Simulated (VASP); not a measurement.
A run of VASP 6.6.1:

Contents of INCAR:

```
ALGO = Normal
EDIFF = 1E-6
ENCUT = 520
GGA = PE
ISIF = 2
ISMEAR = 0
ISPIN = 2
LASPH = T
LCHARG = F
LORBIT = 11
LREAL = Auto
LUSENCCL = F
LWAVE = F
MAGMOM = 0 0 0 0 0 0 0 0 0 0 0 0 0 0 0 0 0 0 0 0 0 0 0 0.25 0 0 0 0 0 0 0 0 0 0 0 0.25 0 0 0.25 0 0 0 0 0 0 0.25 0
NBANDS = 128
NELM = 150
PREC = Accurate
SIGMA = 0.01
```

File KPOINTS:

```
Automatic mesh
0
Gamma
  2 2 2
  0.5 0.5 0.5
```

Contents of POSCAR:

```
Al23N24
1.0
    3.1302084199     -5.4216800216      5.0180433219
    3.1302084199      5.4216800216      5.0180433219
   -6.2604168399      0.0000000000      5.0180433219
Al N
23 24
Direct
    0.9984476786      0.6651143453      0.8317810119
    0.3334907976      0.5039068980      0.6660432933
    0.8372402314      0.4993766266      0.1668241309
    0.1672754783      0.3322504638      0.9985639531
    0.4975622304      0.6688967133      0.3354153156
    0.8327099600      1.0001574642      0.6705735647
    0.1652306198      0.8339421449      0.4989171304
    0.5020819823      0.1642288970      0.8355633799
    0.6655837971      0.8318972865      1.0006088116
    1.0022300466      0.1687486490      0.3308955637
    0.3330841374      0.9997508041      0.1664174708
    0.6635683404      0.4982612835      0.8352781091
    0.9991829348      0.8336349440      0.1653631389
    0.3320298056      0.6658496015      1.0003016107
    0.8315946168      0.6686114425      0.4969016737
    0.1668857385      0.5001004161      0.3330853265
    0.4997519932      0.8335524052      0.6667670828
    0.8334337494      0.1664186599      1.0002190718
    0.1669682774      0.9986964723      0.8325162681
    0.4988838846      0.3313791506      0.1669643160
    0.6647124840      1.0002976493      0.3322172180
    1.0019447758      0.3302350071      0.6649279501
    0.3336309827      0.1655505513      0.4980458173
    0.8074949319      0.4741615986      0.6408282652
    0.1260624119      0.7927290785      0.9593957452
    0.4600343197      0.6280846774      0.7944842974
    0.9614180108      0.6278176307      0.2933676530
    0.2925968157      0.4593728229      0.1264976301
    0.6250683114      0.7942795416      0.4604201207
    0.9611509640      0.1267009864      0.7947513441
    0.2931642968      0.9592634823      0.6260394895
    0.6270867873      0.2917349780      0.9609462083
    0.7927061562      0.9598309634      0.1259301490
    0.1276128749      0.2937534540      0.4584016447
    0.4601034949      0.1267701616      0.2934368282
    0.4390003505      0.2898315498      0.6409680889
    0.7934356272      0.6268221331      0.9611099956
    0.1277766623      0.4601022938      0.7934887998
    0.6231648832      0.4743014222      0.2723336838
    0.9613162412      0.2936045003      0.1257187450
    0.2923854117      0.6279829079      0.4602711670
    0.6269378336      0.9590520784      0.7946495746
    0.9601554664      0.7944433290      0.6267689605
    0.2935808851      0.1254105212      0.9607660355
    0.4587438546      0.7940993688      0.1269142184
    0.8076347555      0.1056670172      0.4564982165
    0.1274327022      0.9602475518      0.2920771879
```

Potentials or basis: VASP PAW PBE potentials, release 64 (Al, N).

Launch:

```bash
$ cat potpaw_PBE.64/Al/POTCAR potpaw_PBE.64/N/POTCAR > POTCAR
$ mpirun -np 1 vasp_std > vasp.out
```

Hardware: 1 × NVIDIA H100 80GB with 1 thread of AMD EPYC 7R13 Processor (Zen 3), on a shared host.

Task: Estimate the wall time of this run.

Result: It took 110 s on 1 × NVIDIA H100 80GB with 1 thread of AMD EPYC 7R13 Processor (Zen 3), on a shared host, peak memory 1.5 GiB. Counts: scf iterations 18, k points 2.
